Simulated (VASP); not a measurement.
# TiSn2 (I4/mmm) in VASP: further runs

The runs below take TiSn2 through single point, relaxation of cell and atoms, with PBE.

Program: VASP 6.6.1. These are calculated values, not measurements. Logs are shortened: lines on timing, memory, paths and dates and some standing lists are left out, and cuts for length are marked.

### 1 The cell of the first run

It takes space group I4/mmm (No. 139, tetragonal). Conventional cell: a = 3.624 Å, b = 3.624 Å, c = 9.828 Å, α = 90.00°, β = 90.00°, γ = 90.00°. Ti (site symmetry 4/mmm) has 10 Sn at 2.99 to 3.38 Å and 4 Ti at 3.62 Å within 3.9 Å. Within 3.9 Å of Sn (site symmetry 4mm) lie 5 Ti at 2.99 to 3.38 Å and 9 Sn at 3.08 to 3.62 Å.

### 2 Single point, PBE

Contents of INCAR:

```
  PREC = Accurate
  ENCUT = 520
  EDIFF = 1E-6
  ISMEAR = 0
  SIGMA = 0.1
  LREAL = F
  LASPH = T
  NELM = 100
  ALGO = Normal
  ISIF = 2
  LWAVE = F
  LCHARG = F
  GGA = PE
  NBANDS = 27
```

Contents of KPOINTS:

```
Automatic mesh
0
Gamma
  6 6 6
```

Contents of POSCAR:

```
TiSn2
1.0
   -1.8119992169      1.8119992169      4.9141746211
    1.8119992169     -1.8119992169      4.9141746211
    1.8119992169      1.8119992169     -4.9141746211
Ti Sn
1 2
Direct
    0.0000000000      0.0000000000      0.0000000000
    0.6565546712      0.6565546712      0.0000000000
    0.3434453288      0.3434453288      0.0000000000
```

Potentials or basis: VASP PAW PBE potentials, release 64 (Ti_sv, Sn_d).

Started as:

```
cat potpaw_PBE.64/Ti_sv/POTCAR potpaw_PBE.64/Sn_d/POTCAR > POTCAR
mpirun -np 1 vasp_std > vasp.out
```

OUTCAR:

```text
PREC = Accurate
   ENCUT = 520
   EDIFF = 1E-6
   ISMEAR = 0
   LREAL = F
   LASPH = T
   NELM = 100
   ISIF = 2
   GGA = PE

 ion  position               nearest neighbor table
   1  0.000  0.000  0.000-   2 2.99   2 2.99   2 2.99   3 2.99   2 2.99   3 2.99   3 2.99   3 2.99

   2  0.657  0.657  0.000-   1 2.99   1 2.99   1 2.99   1 2.99   3 3.08   3 3.15   3 3.15   3 3.15
                             3 3.15
   3  0.343  0.343  0.000-   1 2.99   1 2.99   1 2.99   1 2.99   2 3.08   2 3.15   2 3.15   2 3.15
                             2 3.15

  LATTYP: Found a body centered tetragonal cell.
 ALAT       =     3.6239984338
 C/A-ratio  =     2.7120180711

  Lattice vectors:

 A1 = (  -1.8119992169,   1.8119992169,   4.9141746211)
 A2 = (   1.8119992169,  -1.8119992169,   4.9141746211)
 A3 = (   1.8119992169,   1.8119992169,  -4.9141746211)

Analysis of symmetry for initial positions (statically):
=====================================================================
 Subroutine PRICEL returns:
 Original cell was already a primitive cell.

 Routine SETGRP: Setting up the symmetry group for a
 body centered tetragonal supercell.

 Subroutine GETGRP returns: Found 16 space group operations
 (whereof 16 operations were pure point group operations)
 out of a pool of 16 trial point group operations.

The static configuration has the point symmetry D_4h.

Analysis of symmetry for dynamics (positions and initial velocities):
=====================================================================
 Subroutine PRICEL returns:
 Original cell was already a primitive cell.

 Routine SETGRP: Setting up the symmetry group for a
 body centered tetragonal supercell.

 Subroutine GETGRP returns: Found 16 space group operations
 (whereof 16 operations were pure point group operations)
 out of a pool of 16 trial point group operations.

The dynamic configuration has the point symmetry D_4h.

 Subroutine INISYM returns: Found 16 space group operations
 (whereof 16 operations are pure point group operations),
 and found     1 'primitive' translations

----------------------------------------------------------------------------------------

                                     Primitive cell

[... 87 lines left out ...]
   LNONCOLLINEAR =      F non collinear calculations
   LSORBIT =      F    spin-orbit coupling
   LASPH  =      T    aspherical Exc in radial PAW
   ENCUT  =  520.0 eV  38.22 Ry    6.18 a.u.  10.30 10.30 10.30*2*pi/ulx,y,z
   NELM   =    100;   NELMIN=  2; NELMDL= -5     # of ELM steps
   EDIFF  = 0.1E-05   stopping-criterion for ELM
   LREAL  =      F    real-space projection
   EDIFFG = 0.1E-04   stopping-criterion for IOM
   NSW    =      0    number of steps for IOM
   IBRION =     -1    ionic relax: 0-MD 1-quasi-New 2-CG
   NFREE  =      0    steps in history (QN), initial steepest desc. (CG)
   ISIF   =      2    stress and relaxation
   ISYM   =      2    0-nonsym 1-usesym 2-fastsym
   POTIM  = 0.5000    time-step for ionic-motion
   TEBEG  =    0.0;   TEEND  =   0.0 temperature during run
   PSTRESS=    0.0 pullay stress
   NELECT =      40.0000    total number of electrons
   NUPDOWN=      -1.0000    fix difference up-down
   EMIN   =  10.00;   EMAX   =-10.00  energy-range for DOS
   EFERMI =   0.00;   METHOD = LEGACY
   ISMEAR =     0;   SIGMA  =   0.10  broadening in eV -4-tet -1-fermi 0-gaus
   EFERMI_NEDOS =   21; number of points for ismear=-14 and -15
   IALGO  =     38    algorithm
   IMIX   =      4    mixing-type and parameters
     AMIX     =   0.40;   BMIX     =  1.00
     AMIX_MAG =   1.60;   BMIX_MAG =  1.00
  volume/ion in A,a.u.               =      21.51       145.18
  Fermi-wavevector in a.u.,A,eV,Ry     =   1.395787  2.637656 26.507179  1.948223
  Thomas-Fermi vector in A             =   2.519205
   LORBIT       =      0    0 simple, 1 ext, 2 COOP (PROOUT), +10 PAW based schemes
   GGA     = PE    functional components
   LHFCALC =     F    Hartree Fock is set to
   AEXX    =    0.0000 exact exchange contribution
   IVDW    =     0    specifies the selected vdW correction
   LEPSILON=     F    determine dielectric tensor
   LRPA    =     F    only Hartree local field effects (RPA)
 non-spin polarized calculation
 Gauss-broadening in eV      SIGMA  =   0.10
  energy-cutoff  :      520.00
  volume of cell :       64.54
 maximum number of plane-waves:      1754
 NGX is ok and might be reduce to    42

 number of electron      39.9999999 magnetization

 Free energy of the ion-electron system (eV)
  ---------------------------------------------------
  ext. energy  EPLUGINS =         0.00000000
  ---------------------------------------------------
  free energy    TOTEN  =       -15.84974944 eV

  energy without entropy =      -15.82942168  energy(sigma->0) =      -15.83958556

 E-fermi :   9.1875     XC(G=0): -11.1848

 val. band max:        9.1783744538   @ k =  -0.3333   0.5000   0.3333
 cond. band min:       9.2526958483   @ k =  -0.1667  -0.3333   0.1667
 fundamental gap:      0.0743213945
 Fermi energy:         9.1875279738

 k-point     1 :       0.0000    0.0000    0.0000
  band No.  band energies     occupation
      1     -47.7507      2.00000
      2     -24.0941      2.00000
      3     -23.9674      2.00000
      4     -23.9674      2.00000
      5     -11.9461      2.00000
      6     -11.9140      2.00000
[... 709 lines left out ...]
     26      14.1865      0.00000
     27      15.1692      0.00000

 [... further k-points ...]

------------------------ aborting loop because EDIFF is reached ----------------------------------------

  FORCE on cell =-STRESS in cart. coord.  units (eV):
  Direction    XX          YY          ZZ          XY          YZ          ZX
  --------------------------------------------------------------------------------------
  -------------------------------------------------------------------------------------
  Total       -0.0355846     -0.0355846     -0.0268119      0.0000000      0.0000000      0.0000000
  in kB       -0.8833777     -0.8833777     -0.6655973      0.0000000      0.0000000      0.0000000
  external PRESSURE =      -0.8107842 kB  Pullay stress =       0.0000000 kB

 VOLUME and BASIS-vectors are now :
 -----------------------------------------------------------------------------
  energy-cutoff  :      520.00
  volume of cell :       64.54
      direct lattice vectors                 reciprocal lattice vectors
    -1.811999217  1.811999217  4.914174621     0.000000000  0.275938309  0.101746486
     1.811999217 -1.811999217  4.914174621     0.275938309  0.000000000  0.101746486
     1.811999217  1.811999217 -4.914174621     0.275938309  0.275938309  0.000000000

 POSITION                                       TOTAL-FORCE (eV/Angst)
 -----------------------------------------------------------------------------------
      0.00000      0.00000      0.00000        -0.000000     -0.000000      0.000000
      0.00000      0.00000      6.45285         0.000000      0.000000     -0.005564
      0.00000      0.00000      3.37550        -0.000000     -0.000000      0.005564
 -----------------------------------------------------------------------------------
    total drift:                                0.000000      0.000000     -0.000000

  FREE ENERGIE OF THE ION-ELECTRON SYSTEM (eV)
  ---------------------------------------------------
  free  energy   TOTEN  =       -15.8497494367 eV

  energy  without entropy=      -15.8294216824  energy(sigma->0) =      -15.83958556
```

Run time: 62 s. Hardware: 1 thread of Intel Xeon 6975P-C (Granite Rapids), shared host; peak memory 0.25 GiB.

Results:

- Free energy: -15.8497 eV
- Pressure: -0.1 GPa
- Largest force: 0.006 eV/Å
- Band gap on the k mesh: zero (bands 20 and 21 overlap by 1.69 eV)

Forces in eV/Å, atoms in the order of the input:
```
Ti   0.000  0.000  0.000
Sn   0.000  0.000 -0.006
Sn   0.000  0.000  0.006
```

Caveat: spin-orbit coupling is left out, which moves the levels of the heavy elements.

### 3 Relaxation of cell and atoms, PBE

This run uses another cell than the first one, of 23.16 Å³/atom.

Contents of INCAR:

```
  ALGO = Normal
  EDIFF = 1E-6
  EDIFFG = -0.04
  ENCUT = 600
  GGA = PE
  IBRION = 2
  ISIF = 3
  ISMEAR = 0
  LASPH = True
  LCHARG = False
  LREAL = False
  LWAVE = False
  NELM = 80
  NSW = 90
  PREC = Accurate
  SIGMA = 0.1
```

Contents of KPOINTS:

```
k-points
0
Gamma
  6 6 6
```

Contents of POSCAR:

```
TiSn2
1.0
   -2.1960342775      2.1960342775      3.6017220285
    2.1960342775     -2.1960342775      3.6017220285
    2.1960342775      2.1960342775     -3.6017220285
Ti Sn
1 2
Direct
    0.0000000000      0.0000000000      0.0000000000
    0.5930000000      0.5930000000      0.0000000000
    0.4070000000      0.4070000000      0.0000000000
```

Potentials or basis: VASP PAW PBE potentials, release 64 (Ti_sv, Sn_d).

Started as:

```
cat potpaw_PBE.64/Ti_sv/POTCAR potpaw_PBE.64/Sn_d/POTCAR > POTCAR
mpirun -np 1 vasp_std > vasp.out
```

OUTCAR:

```text
EDIFF = 1E-6
   EDIFFG = -0.04
   ENCUT = 600
   GGA = PE
   IBRION = 2
   ISIF = 3
   ISMEAR = 0
   LASPH = True
   LREAL = False
   NELM = 80
   NSW = 90
   PREC = Accurate

 ion  position               nearest neighbor table
   1  0.000  0.000  0.000-   2 2.93   3 2.93   2 3.18   3 3.18   2 3.18   2 3.18   2 3.18   3 3.18
                             3 3.18   3 3.18
   2  0.593  0.593  0.000-   3 1.34   1 2.93   1 3.18   1 3.18   1 3.18   1 3.18
   3  0.407  0.407  0.000-   2 1.34   1 2.93   1 3.18   1 3.18   1 3.18   1 3.18

 -----------------------------------------------------------------------------
|                                                                             |
|           W    W    AA    RRRRR   N    N  II  N    N   GGGG   !!!           |
|           W    W   A  A   R    R  NN   N  II  NN   N  G    G  !!!           |
|           W    W  A    A  R    R  N N  N  II  N N  N  G       !!!           |
|           W WW W  AAAAAA  RRRRR   N  N N  II  N  N N  G  GGG   !            |
|           WW  WW  A    A  R   R   N   NN  II  N   NN  G    G                |
[... 1616 lines left out ...]

 [... further k-points ...]

[... ionic steps 4 to 26 ...]

--------------------------------------- Ionic step       27  -------------------------------------------

 number of electron      39.9999986 magnetization

------------------------ aborting loop because EDIFF is reached ----------------------------------------
[... 69 lines left out ...]
--------------------------------------- Ionic step       29  -------------------------------------------

 number of electron      39.9999993 magnetization

 Free energy of the ion-electron system (eV)
  ---------------------------------------------------
  ext. energy  EPLUGINS =         0.00000000
  ---------------------------------------------------
  free energy    TOTEN  =       -12.29222726 eV

  energy without entropy =      -12.27175833  energy(sigma->0) =      -12.28199279

 E-fermi :   7.1989     XC(G=0): -10.1990

 val. band max:        7.1887621583   @ k =  -0.1667   0.1667   0.0000
 cond. band min:       7.2055150070   @ k =  -0.3333  -0.3333   0.1667
 fundamental gap:      0.0167528487
 Fermi energy:         7.1988955720
[... 678 lines left out ...]
  FREE ENERGIE OF THE ION-ELECTRON SYSTEM (eV)
  ---------------------------------------------------
  free  energy   TOTEN  =       -12.2922272582 eV

  energy  without entropy=      -12.2717583254  energy(sigma->0) =      -12.28199279

 reached required accuracy - stopping structural energy minimisation
```

CONTCAR:

```text
TiSn2
   1.00000000000000
    -1.6607783358559560    1.6607783358559560    6.9715411153112088
     1.6607783358559560   -1.6607783358559560    6.9715411153112088
     1.6607783358559560    1.6607783358559560   -6.9715411153112088
  Ti              Sn
     1     2
Direct
     0.0000000000000000    0.0000000000000000    0.0000000000000000
     0.1834408177749740    0.1834408177749740    0.0000000000000000
     0.8165591822250260    0.8165591822250260    0.0000000000000000

  0.00000000E+00  0.00000000E+00  0.00000000E+00
  0.00000000E+00  0.00000000E+00  0.00000000E+00
  0.00000000E+00  0.00000000E+00  0.00000000E+00
```

It took 15 min on 1 thread of Intel Xeon 6975P-C (Granite Rapids), shared host; peak memory 0.31 GiB.

Results:

- Free energy: -12.2922 eV
- Relaxed volume: 25.64 Å³/atom
- Relaxed cell: a = 7.357 Å, b = 7.357 Å, c = 7.357 Å, α = 153.91°, β = 153.91°, γ = 37.24°
- Space group after relaxing (to 0.1 Å): I4/mmm (No. 139)
- Pressure after relaxing: -0.2 GPa
- Largest force after relaxing: 0.014 eV/Å
- Band gap on the k mesh: zero (bands 20 and 21 overlap by 1.64 eV)

Forces in eV/Å, atoms in the order of the input:
```
Ti   0.000  0.000  0.000
Sn   0.000  0.000  0.014
Sn   0.000  0.000 -0.014
```

Stress tensor (GPa, compression positive):
```
-0.22  0.00  0.00
 0.00 -0.22  0.00
 0.00  0.00 -0.04
```

Final structure:
```cif
data_structure
_symmetry_space_group_name_H-M 'P 1'
_symmetry_Int_Tables_number 1
_cell_length_a 7.3565
_cell_length_b 7.3565
_cell_length_c 7.3565
_cell_angle_alpha 153.905
_cell_angle_beta 153.905
_cell_angle_gamma 37.237
_cell_volume 76.92
loop_
_atom_site_label
_atom_site_type_symbol
_atom_site_fract_x
_atom_site_fract_y
_atom_site_fract_z
_atom_site_occupancy
Ti1 Ti 0.00000 0.00000 0.00000 1
Sn1 Sn 0.18344 0.18344 0.00000 1
Sn2 Sn 0.81656 0.81656 0.00000 1
```

Levels at points of the mesh, in eV from the Fermi level:
| k point | band 16 | band 17 | band 18 | band 19 | band 20 | band 21 | band 22 | band 23 | band 24 |
| --- | --- | --- | --- | --- | --- | --- | --- | --- | --- |
| (0.00, 0.00, 0.00) | -6.68 | -3.96 | -0.95 | -0.27 | 0.83 | 0.83 | 1.85 | 3.06 | 3.06 |
| (0.50, 0.00, 0.00) | -7.65 | -3.69 | -2.97 | -0.59 | -0.19 | 0.58 | 1.19 | 1.27 | 2.20 |
| (0.50, 0.50, 0.00) | -4.65 | -3.66 | -3.54 | -0.83 | -0.77 | -0.36 | 0.38 | 0.64 | 1.13 |
| (0.50, 0.50, 0.50) | -7.42 | -1.88 | -1.62 | -0.27 | 1.14 | 1.14 | 1.85 | 2.09 | 2.36 |

Caveat: a cell axis changed by over 15 % at a fixed basis, so the end point is rough; spin-orbit coupling is left out, which moves the levels of the heavy elements.

### 4 Single point, PBE

Contents of INCAR:

```
PREC = Accurate
ENCUT = 520
EDIFF = 1E-6
ISMEAR = 0
SIGMA = 0.1
LREAL = F
LASPH = T
NELM = 100
ALGO = Fast
ISIF = 2
LWAVE = F
LCHARG = T
GGA = PE
LELF = T
LVHAR = T
NBANDS = 27
```

Contents of KPOINTS:

```
Automatic mesh
0
Gamma
  18 18 18
```

Contents of POSCAR:

```
TiSn2
1.0
   -1.8303141579      1.8303141579      4.8125981240
    1.8303141579     -1.8303141579      4.8125981240
    1.8303141579      1.8303141579     -4.8125981240
Ti Sn
1 2
Direct
    0.0000000000      0.0000000000      0.0000000000
    0.6572746387      0.6572746387      0.0000000000
    0.3427253613      0.3427253613      0.0000000000
```

Potentials or basis: VASP PAW PBE potentials, release 64 (Ti_sv, Sn_d).

Started as:

```
cat potpaw_PBE.64/Ti_sv/POTCAR potpaw_PBE.64/Sn_d/POTCAR > POTCAR
mpirun -np 1 vasp_std > vasp.out
```

OUTCAR:

```text
PREC = Accurate
   ENCUT = 520
   EDIFF = 1E-6
   ISMEAR = 0
   LREAL = F
   LASPH = T
   NELM = 100
   ISIF = 2
   GGA = PE

 ion  position               nearest neighbor table
   1  0.000  0.000  0.000-   2 3.00   2 3.00   3 3.00   3 3.00   2 3.00   2 3.00   3 3.00   3 3.00
                             2 3.30   3 3.30
   2  0.657  0.657  0.000-   1 3.00   1 3.00   1 3.00   1 3.00   3 3.03   3 3.14   3 3.14   3 3.14
                             3 3.14   1 3.30
   3  0.343  0.343  0.000-   1 3.00   1 3.00   1 3.00   1 3.00   2 3.03   2 3.14   2 3.14   2 3.14
[... 922 lines left out ...]
  Direction    XX          YY          ZZ          XY          YZ          ZX
  --------------------------------------------------------------------------------------
  -------------------------------------------------------------------------------------
  Total       -0.0447484     -0.0447484     -0.0544224      0.0000000     -0.0000000      0.0000000
  in kB       -1.1117246     -1.1117246     -1.3520648      0.0000000     -0.0000000      0.0000000
  external PRESSURE =      -1.1918380 kB  Pullay stress =       0.0000000 kB

 VOLUME and BASIS-vectors are now :
 -----------------------------------------------------------------------------
  energy-cutoff  :      520.00
  volume of cell :       64.49
      direct lattice vectors                 reciprocal lattice vectors
    -1.830314158  1.830314158  4.812598124     0.000000000  0.273177147  0.103893986
     1.830314158 -1.830314158  4.812598124     0.273177147  0.000000000  0.103893986
     1.830314158  1.830314158 -4.812598124     0.273177147  0.273177147  0.000000000

 POSITION                                       TOTAL-FORCE (eV/Angst)
 -----------------------------------------------------------------------------------
      0.00000      0.00000      0.00000         0.000000      0.000000     -0.000000
      0.00000      0.00000      6.32640         0.000000      0.000000      0.001510
      0.00000      0.00000      3.29880        -0.000000     -0.000000     -0.001510
 -----------------------------------------------------------------------------------
    total drift:                                0.000000     -0.000000      0.000000

  FREE ENERGIE OF THE ION-ELECTRON SYSTEM (eV)
  ---------------------------------------------------
  free  energy   TOTEN  =       -15.8701735544 eV

  energy  without entropy=      -15.8535342311  energy(sigma->0) =      -15.86185389
```

Wall time 43 min (1 thread of Intel Xeon 6975P-C (Granite Rapids), shared host); peak memory 0.86 GiB.

Results:

* Free energy: -15.8702 eV
* Pressure: -0.1 GPa
* Band gap on the k mesh: zero (bands 20 and 21 overlap by 1.61 eV)

Levels at points of the mesh, in eV from the Fermi level:
```
           k point  band 18  band 19  band 20  band 21  band 22  band 23
(0.00, 0.00, 0.00)    -0.34    -0.34    -0.28     1.38     2.33     3.05
(0.50, 0.00, 0.00)    -3.19    -0.18    -0.14     1.10     1.92     2.23
(0.50, 0.50, 0.00)    -3.60    -1.97    -1.01    -0.84     1.88     2.08
(0.50, 0.50, 0.50)     0.28     0.51     0.51     0.75     0.75     1.38
```

Caveat: spin-orbit coupling is left out, which moves the levels of the heavy elements.

### 5 Overview

```tsv
task	cell	k mesh	cutoff (eV)	gap on the mesh (eV)	pressure (GPa)	largest force (eV/Å)
single point	a = 5.542 Å, angles 141.8, 141.8, 55.1°, 3 atoms, atomic positions A	6 × 6 × 6	520	none	-0.1	0.01
relaxation of cell and atoms	relaxed from a = 4.756 Å, angles 125.0, 125.0, 81.5°, 3 atoms, atomic positions B	6 × 6 × 6	600	none	-0.2	0.01
single point	a = 5.465 Å, angles 140.9, 140.9, 56.5°, 3 atoms, atomic positions C	18 × 18 × 18	520	none	-0.1	-
```

Alike in all rows: level PBE; potentials or basis VASP PAW PBE potentials, release 64 (Ti_sv, Sn_d); no spin polarisation; smearing gaussian 0.1 eV.

Caveats: spin-orbit coupling is left out, which moves the levels of the heavy elements; a cell axis changed by over 15 % at a fixed basis, so the end point is rough (at least some runs).

Absolute energies hang on the potentials; compare differences alone.

The gap in the log of VASP goes by the Fermi energy; the results here count the filled bands.